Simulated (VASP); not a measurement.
Input of a VASP 6.6.1 run:

INCAR

```
ALGO     = Normal         # electronic algorithm
EDIFF    = 1E-6           # SCF threshold, eV
ENCUT    = 500            # plane-wave cutoff, eV
GGA      = PE             # functional
GGA_COMPAT= F            
ISIF     = 2              # what is computed and relaxed
ISMEAR   = -1             # smearing method
LASPH    = T              # aspherical terms in the spheres
LCHARG   = F              # write CHGCAR
LMAXMIX  = 6              # l up to which the mixer works
LREAL    = F              # projectors in reciprocal space
LWAVE    = F              # write WAVECAR
NBANDS   = 26             # bands
NELM     = 200            # most SCF steps
PREC     = Accurate       # precision mode
SIGMA    = 0.02           # smearing width, eV
```

Contents of KPOINTS:

```
k-points
0
Gamma
  6 6 4
```

The input POSCAR:

```
LaTlS2
1.0
    4.2818426401      0.0000000000      0.0000000000
    0.0000000000      4.2818426401      0.0000000000
    0.0000000000      0.0000000000      5.9412961672
Tl S La
1 2 1
Direct
    0.0000000000      0.0000000000      0.0000000000
    0.0000000000      0.0000000000      0.5000000000
    0.5000000000      0.5000000000      0.0000000000
    0.5000000000      0.5000000000      0.5000000000
```

Potentials or basis: VASP PAW PBE potentials, release 64 (Tl_d, S, La).

The run is started by

```bash
$ cat potpaw_PBE.64/Tl_d/POTCAR potpaw_PBE.64/S/POTCAR potpaw_PBE.64/La/POTCAR > POTCAR
$ mpirun -np 1 vasp_std > vasp.out
```

Question: What does it give for the band gap on the k mesh?

Answer: Zero (bands 18 and 19 overlap by 1.07 eV).

Question: What does it give for the pressure?

Answer: 0.1 GPa.

Stress tensor (GPa, compression positive):
```
0.05 0.00 0.00
0.00 0.05 0.00
0.00 0.00 0.25
```

Caveat: spin-orbit coupling is left out, which moves the levels of the heavy elements.

Cost: the PBE single point behind this (4 atoms in its input) took 2.4 min on one MPI rank of Intel Xeon (Emerald Rapids). The host was shared with other jobs.
